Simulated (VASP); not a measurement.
# GaSb (F-43m) in VASP: notebook

Runs on GaSb. Level: LDA. Tasks: single point.

Everything below comes from runs of VASP 6.6.1. Logs are shortened: lines on timing, memory, paths and dates and some standing lists are left out, and cuts for length are marked.

## Step 1: The cell of the first run

The structure is cubic, space group F-43m (No. 216). The conventional cell has a = 6.049 Å, b = 6.049 Å, c = 6.049 Å, α = 90.00°, β = 90.00°, γ = 90.00°. Within 3.5 Å of Ga (site symmetry -43m) lie 4 Sb at 2.62 Å. Within 3.5 Å of Sb (site symmetry -43m) lie 4 Ga at 2.62 Å.

## Step 2: Single point, LDA

Contents of INCAR:

```
PREC     = Accurate       # precision mode
ENCUT    = 500            # plane-wave cutoff, eV
EDIFF    = 1E-6           # SCF threshold, eV
ISMEAR   = 0              # smearing method
SIGMA    = 0.1            # smearing width, eV
LREAL    = F              # projectors in reciprocal space
LASPH    = T              # aspherical terms in the spheres
NELM     = 120            # most SCF steps
ALGO     = Normal         # electronic algorithm
ISIF     = 2              # what is computed and relaxed
LWAVE    = F              # write WAVECAR
LCHARG   = F              # write CHGCAR
NBANDS   = 16             # bands
GGA_COMPAT= F
```

Contents of KPOINTS:

```
Automatic mesh
0
Gamma
  10 10 10
```

Contents of POSCAR:

```
GaSb
1.0
    0.0000000000      3.0244335293      3.0244335293
    3.0244335293      0.0000000000      3.0244335293
    3.0244335293      3.0244335293      0.0000000000
Ga Sb
1 1
Direct
    0.0000000000      0.0000000000      0.0000000000
    0.2500000000      0.2500000000      0.2500000000
```

Potentials or basis: VASP PAW LDA potentials, release 64 (Ga_d, Sb).

Started as:

```sh
cat potpaw_LDA.64/Ga_d/POTCAR potpaw_LDA.64/Sb/POTCAR > POTCAR
mpirun -np 1 vasp_std > vasp.out
```

OUTCAR:

```text
PREC = Accurate
   ENCUT = 500
   EDIFF = 1E-6
   ISMEAR = 0
   LREAL = F
   LASPH = T
   NELM = 120
   ISIF = 2

 ion  position               nearest neighbor table
   1  0.000  0.000  0.000-   2 2.62   2 2.62   2 2.62   2 2.62
   2  0.250  0.250  0.250-   1 2.62   1 2.62   1 2.62   1 2.62

  LATTYP: Found a face centered cubic cell.
 ALAT       =     6.0488670586

  Lattice vectors:

 A1 = (   0.0000000000,   3.0244335293,   3.0244335293)
 A2 = (   3.0244335293,   0.0000000000,   3.0244335293)
 A3 = (   3.0244335293,   3.0244335293,   0.0000000000)

Analysis of symmetry for initial positions (statically):
=====================================================================
 Subroutine PRICEL returns:
 Original cell was already a primitive cell.

 Routine SETGRP: Setting up the symmetry group for a
 face centered cubic supercell.

 Subroutine GETGRP returns: Found 24 space group operations
 (whereof 24 operations were pure point group operations)
 out of a pool of 48 trial point group operations.

The static configuration has the point symmetry T_d .

Analysis of symmetry for dynamics (positions and initial velocities):
=====================================================================
 Subroutine PRICEL returns:
 Original cell was already a primitive cell.

 Routine SETGRP: Setting up the symmetry group for a
 face centered cubic supercell.

 Subroutine GETGRP returns: Found 24 space group operations
 (whereof 24 operations were pure point group operations)
 out of a pool of 48 trial point group operations.

The dynamic configuration has the point symmetry T_d .

 Subroutine INISYM returns: Found 24 space group operations
 (whereof 24 operations are pure point group operations),
 and found     1 'primitive' translations

----------------------------------------------------------------------------------------

                                     Primitive cell

  volume of cell :      55.3302

  direct lattice vectors                    reciprocal lattice vectors
     0.000000000  3.024433529  3.024433529    -0.165320215  0.165320215  0.165320215
     3.024433529  0.000000000  3.024433529     0.165320215 -0.165320215  0.165320215
     3.024433529  3.024433529  0.000000000     0.165320215  0.165320215 -0.165320215

  length of vectors
     4.277194916  4.277194916  4.277194916     0.286343011  0.286343011  0.286343011

  position of ions in fractional coordinates (direct lattice)
     0.000000000  0.000000000  0.000000000
     0.250000000  0.250000000  0.250000000

  ion indices of the primitive-cell ions
   primitive index   ion index
                 1           1
                 2           2

----------------------------------------------------------------------------------------

 KPOINTS: Automatic mesh

Automatic generation of k-mesh.
 Grid dimensions read from file:
 generate k-points for:   10   10   10

 Generating k-lattice:

  Cartesian coordinates                     Fractional coordinates (reciprocal lattice)
    -0.016532021  0.016532021  0.016532021     0.100000000  0.000000000  0.000000000
     0.016532021 -0.016532021  0.016532021     0.000000000  0.100000000  0.000000000
     0.016532021  0.016532021 -0.016532021     0.000000000  0.000000000  0.100000000

  Length of vectors
     0.028634301  0.028634301  0.028634301

  Shift w.r.t. Gamma in fractional coordinates (k-lattice)
     0.000000000  0.000000000  0.000000000

 Subroutine IBZKPT returns following result:
 ===========================================

 Found     47 irreducible k-points:

 Following reciprocal coordinates:
            Coordinates               Weight
  0.000000  0.000000  0.000000      1.000000
  0.100000  0.000000  0.000000      8.000000
  0.200000  0.000000  0.000000      8.000000
  0.300000  0.000000  0.000000      8.000000
  0.400000  0.000000  0.000000      8.000000
  0.500000  0.000000  0.000000      4.000000
[... 16 lines left out ...]
  0.300000  0.300000  0.000000      6.000000
  0.400000  0.300000  0.000000     24.000000
 [... further k-points ...]
   k-points           NKPTS =     47   k-points in BZ     NKDIM =     47   number of bands    NBANDS=     16
   number of dos      NEDOS =    301   number of ions     NIONS =      2
   total plane-waves  NPLWV =  32768
   dimension x,y,z NGX =    32 NGY =   32 NGZ =   32
   dimension x,y,z NGXF=    64 NGYF=   64 NGZF=   64
   ions per type =               1   1
   NGX,Y,Z   is equivalent  to a cutoff of  12.44, 12.44, 12.44 a.u.
   NGXF,Y,Z  is equivalent  to a cutoff of  24.88, 24.88, 24.88 a.u.
 SYSTEM =  unknown system
   PREC   = accura    normal or accurate (medium, high low for compatibility)
   ISTART =      0    job   : 0-new  1-cont  2-samecut
   ICHARG =      2    charge: 1-file 2-atom 10-const
   ISPIN  =      1    spin polarized calculation?
   LNONCOLLINEAR =      F non collinear calculations
   LSORBIT =      F    spin-orbit coupling
   LASPH  =      T    aspherical Exc in radial PAW
   ENCUT  =  500.0 eV  36.75 Ry    6.06 a.u.   7.80  7.80  7.80*2*pi/ulx,y,z
   NELM   =    120;   NELMIN=  2; NELMDL= -5     # of ELM steps
   EDIFF  = 0.1E-05   stopping-criterion for ELM
   LREAL  =      F    real-space projection
   EDIFFG = 0.1E-04   stopping-criterion for IOM
   NSW    =      0    number of steps for IOM
   IBRION =     -1    ionic relax: 0-MD 1-quasi-New 2-CG
   NFREE  =      0    steps in history (QN), initial steepest desc. (CG)
   ISIF   =      2    stress and relaxation
   ISYM   =      2    0-nonsym 1-usesym 2-fastsym
   POTIM  = 0.5000    time-step for ionic-motion
   TEBEG  =    0.0;   TEEND  =   0.0 temperature during run
   PSTRESS=    0.0 pullay stress
   NELECT =      18.0000    total number of electrons
   NUPDOWN=      -1.0000    fix difference up-down
   EMIN   =  10.00;   EMAX   =-10.00  energy-range for DOS
   EFERMI =   0.00;   METHOD = LEGACY
   ISMEAR =     0;   SIGMA  =   0.10  broadening in eV -4-tet -1-fermi 0-gaus
   EFERMI_NEDOS =   21; number of points for ismear=-14 and -15
   IALGO  =     38    algorithm
   IMIX   =      4    mixing-type and parameters
     AMIX     =   0.40;   BMIX     =  1.00
     AMIX_MAG =   1.60;   BMIX_MAG =  1.00
  volume/ion in A,a.u.               =      27.67       186.69
  Fermi-wavevector in a.u.,A,eV,Ry     =   1.125931  2.127700 17.248374  1.267720
  Thomas-Fermi vector in A             =   2.262610
   LORBIT       =      0    0 simple, 1 ext, 2 COOP (PROOUT), +10 PAW based schemes
   GGA     = CA    functional components
   LHFCALC =     F    Hartree Fock is set to
   AEXX    =    0.0000 exact exchange contribution
   IVDW    =     0    specifies the selected vdW correction
   LEPSILON=     F    determine dielectric tensor
   LRPA    =     F    only Hartree local field effects (RPA)
 non-spin polarized calculation
 Gauss-broadening in eV      SIGMA  =   0.10
  energy-cutoff  :      500.00
  volume of cell :       55.33
 maximum number of plane-waves:      1422
   NGX = 15   NGY = 15   NGZ = 15

 number of electron      17.9999989 magnetization

 Free energy of the ion-electron system (eV)
  ---------------------------------------------------
  ext. energy  EPLUGINS =         0.00000000
  ---------------------------------------------------
  free energy    TOTEN  =        -8.67220280 eV

  energy without entropy =       -8.67207254  energy(sigma->0) =       -8.67213767

 E-fermi :   5.1240     XC(G=0):  -9.5442

 val. band max:        5.0363213788   @ k =   0.0000   0.0000   0.0000
 cond. band min:       5.1562487484   @ k =   0.0000   0.0000   0.0000
 fundamental gap:      0.1199273696
 Fermi energy:         5.1239713870

 k-point     1 :       0.0000    0.0000    0.0000
  band No.  band energies     occupation
      1     -10.1786      2.00000
      2     -10.1786      2.00000
      3     -10.1786      2.00000
      4     -10.1239      2.00000
      5     -10.1239      2.00000
      6      -6.7220      2.00000
[... 8 lines left out ...]
     15      13.6581      0.00000
     16      13.6581      0.00000

 k-point     2 :       0.1000    0.0000    0.0000
  band No.  band energies     occupation
      1     -10.1817      2.00000
      2     -10.1773      2.00000
      3     -10.1773      2.00000
      4     -10.1241      2.00000
      5     -10.1241      2.00000
      6      -6.6150      2.00000
[... 8 lines left out ...]
     15      12.9799      0.00000
     16      12.9799      0.00000

 k-point     3 :       0.2000    0.0000    0.0000
  band No.  band energies     occupation
      1     -10.1897      2.00000
      2     -10.1739      2.00000
      3     -10.1739      2.00000
      4     -10.1244      2.00000
      5     -10.1244      2.00000
      6      -6.3030      2.00000
[... 8 lines left out ...]
     15      12.5440      0.00000
     16      12.5440      0.00000

 k-point     4 :       0.3000    0.0000    0.0000
  band No.  band energies     occupation
      1     -10.1994      2.00000
      2     -10.1702      2.00000
      3     -10.1702      2.00000
      4     -10.1244      2.00000
      5     -10.1244      2.00000
      6      -5.8232      2.00000
[... 8 lines left out ...]
     15      12.8597      0.00000
     16      12.8597      0.00000
[... 324 lines left out ...]
 k-point    22 :      -0.2000    0.2000    0.0000
  band No.  band energies     occupation
      1     -10.2031      2.00000
      2     -10.1686      2.00000
      3     -10.1668      2.00000
      4     -10.1262      2.00000
      5     -10.1240      2.00000
      6      -5.6535      2.00000
[... 8 lines left out ...]
     15      13.8469      0.00000
     16      14.4056      0.00000

 k-point    23 :       0.3000    0.3000    0.0000
  band No.  band energies     occupation
      1     -10.2131      2.00000
      2     -10.1607      2.00000
      3     -10.1607      2.00000
      4     -10.1323      2.00000
      5     -10.1211      2.00000
      6      -5.4898      2.00000
[... 8 lines left out ...]
     15      14.7986      0.00000
     16      15.0558      0.00000

 k-point    24 :       0.4000    0.3000    0.0000
  band No.  band energies     occupation
      1     -10.2189      2.00000
      2     -10.1579      2.00000
      3     -10.1573      2.00000
      4     -10.1336      2.00000
      5     -10.1208      2.00000
      6      -5.0408      2.00000
[... 8 lines left out ...]
     15      15.3800      0.00000
     16      15.5096      0.00000

 [... further k-points ...]

------------------------ aborting loop because EDIFF is reached ----------------------------------------

  FORCE on cell =-STRESS in cart. coord.  units (eV):
  Direction    XX          YY          ZZ          XY          YZ          ZX
  --------------------------------------------------------------------------------------
  -------------------------------------------------------------------------------------
  Total        0.0627859      0.0627859      0.0627859     -0.0000000      0.0000000      0.0000000
  in kB        1.8180693      1.8180693      1.8180693     -0.0000000      0.0000000      0.0000000
  external PRESSURE =       1.8180693 kB  Pullay stress =       0.0000000 kB

 VOLUME and BASIS-vectors are now :
 -----------------------------------------------------------------------------
  energy-cutoff  :      500.00
  volume of cell :       55.33
      direct lattice vectors                 reciprocal lattice vectors
     0.000000000  3.024433529  3.024433529    -0.165320215  0.165320215  0.165320215
     3.024433529  0.000000000  3.024433529     0.165320215 -0.165320215  0.165320215
     3.024433529  3.024433529  0.000000000     0.165320215  0.165320215 -0.165320215

 POSITION                                       TOTAL-FORCE (eV/Angst)
 -----------------------------------------------------------------------------------
      0.00000      0.00000      0.00000         0.000000      0.000000      0.000000
      1.51222      1.51222      1.51222        -0.000000     -0.000000     -0.000000
 -----------------------------------------------------------------------------------
    total drift:                                0.000000      0.000000      0.000001

  FREE ENERGIE OF THE ION-ELECTRON SYSTEM (eV)
  ---------------------------------------------------
  free  energy   TOTEN  =        -8.6722027996 eV

  energy  without entropy=       -8.6720725387  energy(sigma->0) =       -8.67213767
```

Wall time 19 s (1 thread of Intel Xeon 8481C, shared host); peak memory 0.18 GiB.

What came out:

```yaml
Free_energy: -8.6722 eV
Pressure: 0.2 GPa
Band_gap_on_the_k_mesh: 0.12 eV
```

Levels at points of the mesh, in eV from the valence-band top:
```
           k point  band 6  band 7  band 8  band 9  band 10  band 11  band 12  band 13
(0.00, 0.00, 0.00)  -11.76    0.00    0.00    0.00     0.12     2.74     2.74     2.74
(0.50, 0.00, 0.00)  -10.05   -6.58   -1.21   -1.21     0.37     3.71     3.71     6.29
(0.50, 0.50, 0.00)   -9.17   -7.01   -2.70   -2.70     0.79     1.10     8.80     8.80
```

Caveat: semilocal functionals underestimate gaps, and a narrow one can read as zero; spin-orbit coupling is left out, which moves the levels of the heavy elements.

(Continued in part 2 of 2.)

The gap in the log of VASP goes by the Fermi energy; the results here count the filled bands.